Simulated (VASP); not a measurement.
This VASP 6.6.1 run on SrO needs a look.

The input INCAR:

```
  ISMEAR = -5
  SIGMA = 0.03
  LWAVE = T
  LCHARG = F
  NBANDS = 20
  PREC = Accurate
  LASPH = T
  LREAL = F
  ALGO = Normal
  EDIFF = 1E-6
  NELM = 78
  GGA_COMPAT = F
  ENCUT = 460
  EFERMI = MIDGAP
  GGA = PE
```

File KPOINTS:

```
Automatic mesh
0
Gamma
  1 1 1
  0 0 0
```

Contents of POSCAR:

```
SrO
1.0
    0.0000000000      2.5663000000      2.5663000000
    2.5663000000      0.0000000000      2.5663000000
    2.5663000000      2.5663000000      0.0000000000
Sr O
1 1
Direct
    0.5000000000      0.5000000000      0.5000000000
    0.0000000000      0.0000000000      0.0000000000
```

Potentials or basis: VASP PAW PBE potentials, release 64 (Sr_sv, O).

Command:

```bash
$ cat potpaw_PBE.64/Sr_sv/POTCAR potpaw_PBE.64/O/POTCAR > POTCAR
$ mpirun -np 1 vasp_std > vasp.out
```

OUTCAR:

```text
ISMEAR = -5
   PREC = Accurate
   LASPH = T
   LREAL = F
   EDIFF = 1E-6
   NELM = 78
   ENCUT = 460
   EFERMI = MIDGAP
   GGA = PE

|       ---->  I REFUSE TO CONTINUE WITH THIS SICK JOB ... BYE!!! <----       |
|                                                                             |
 -----------------------------------------------------------------------------
```

On the terminal:

```text
POSCAR found type information on POSCAR SrO
 POSCAR found :  2 types and       2 ions
[... 17 lines left out ...]

1
```

Problem. What happened, and what is wrong with the input?

Solution. The program refused the input. The input holds a flaw that was put in on purpose: tetrahedra on too few k points (ISMEAR = -5; KPAR = left out; k = 1 × 1 × 1).
